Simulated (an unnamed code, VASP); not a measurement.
# One calculation of In3BAs4, two programs

```
B As In
1.0
     5.77863    0.00000    0.00000
     0.00000    5.77863    0.00000
     0.00000    0.00000    5.77863
B As In
1 4 3
Direct
  0.00000 0.00000 0.00000
  0.21651 0.21651 0.21651
  0.78349 0.78349 0.21651
  0.78349 0.21651 0.78349
  0.21651 0.78349 0.78349
  0.50000 0.50000 0.00000
  0.50000 0.00000 0.50000
  0.00000 0.50000 0.50000
```

Alike in both runs: task single point; functional r2SCAN; k mesh 4 × 4 × 4; occupations fermi-dirac, width 0.02 eV; no spin polarisation.

```csv
,VASP,unnamed code
version,VASP 6.6.1,unnamed code
potentials or method,"VASP PAW PBE potentials, release 64 (B, As, In_d)","plane waves, PAW"
plane-wave cutoff (eV),520,500
valence electrons in the cell,62,102
```

```tsv
	VASP	unnamed code	unnamed code less VASP
pressure (GPa)	0.0	0.0	-0.01
```

VASP's potentials were made for PBE, not for r2SCAN. VASP's potentials hold 62 valence electrons a cell and the unnamed code's 102, so a difference there can come from the potentials and not from the codes.

How long it took:

- unnamed code: 9.8 s of wall time on 4 threads of an Arm Neoverse V1, started by `dft run input.yaml --threads 4 --pin off --max-ram 6451MiB --backend cpu --events-out ev --progress --plain --runs-dir out`.

Each time is that of a single run on a host shared with other jobs, which can slow it. A run may also have computed things that aren't shown. The unnamed code was a development build. These times show the scale of the cost.
